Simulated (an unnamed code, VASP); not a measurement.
Two plane-wave programs on AlCo

```
Co Al
1.0
     2.82000    0.00000    0.00000
     0.00000    2.82000    0.00000
     0.00000    0.00000    2.82000
Co Al
1 1
Direct
  0.00000 0.00000 0.00000
  0.50000 0.50000 0.50000
```

Alike in both runs: task relaxation of cell and atoms; functional PBEsol; k mesh 14 × 14 × 14; occupations gaussian, width 0.1 eV; no spin polarisation.

|  | VASP | unnamed code |
| --- | --- | --- |
| version | VASP 6.6.1 | unnamed code |
| potentials or method | VASP PAW PBE potentials, release 64 (Co, Al) | scalar-relativistic, plane waves, PAW |
| plane-wave cutoff (eV) | 600 | 420 |
| valence electrons in the cell | 12 | 20 |

|  | VASP | unnamed code | unnamed code less VASP |
| --- | --- | --- | --- |
| gap on the k mesh at the Fermi level, each at its own relaxed structure (eV) | none | none | - |
| relaxed volume (Å³/atom) | 11.25 | 11.24 | -0.004 |
| relaxed length of the cell vector where the two differ most in proportion (Å) | 2.823 | 2.822 | -0.0003 |

VASP's potentials were made for PBE, not for PBEsol, and the unnamed code warns of the same on its side. A gap of «none» marks a metal or a gap that the smearing closes. VASP's potentials hold 12 valence electrons a cell and the unnamed code's 20, so a difference there can come from the potentials and not from the codes.

Cost of the runs:

|  | VASP | unnamed code |
| --- | --- | --- |
| wall time | not given | 1.9 s |
| run on | 1 core | 4 threads |
| processor | Intel Xeon 8481C | Intel Xeon 6975P-C (Granite Rapids) |
| launch command | `mpirun -np 1 vasp_std > vasp.out` | `dft run input.yaml --threads 4 --pin off --max-ram 12288MiB --backend cpu --events-out ev --progress --plain --runs-dir out` |

Each time is that of a single run on a shared host, so it is rough. The unnamed code's time covers its whole relaxation, of 4 steps. The unnamed code was a development build. These times show the scale of the cost.
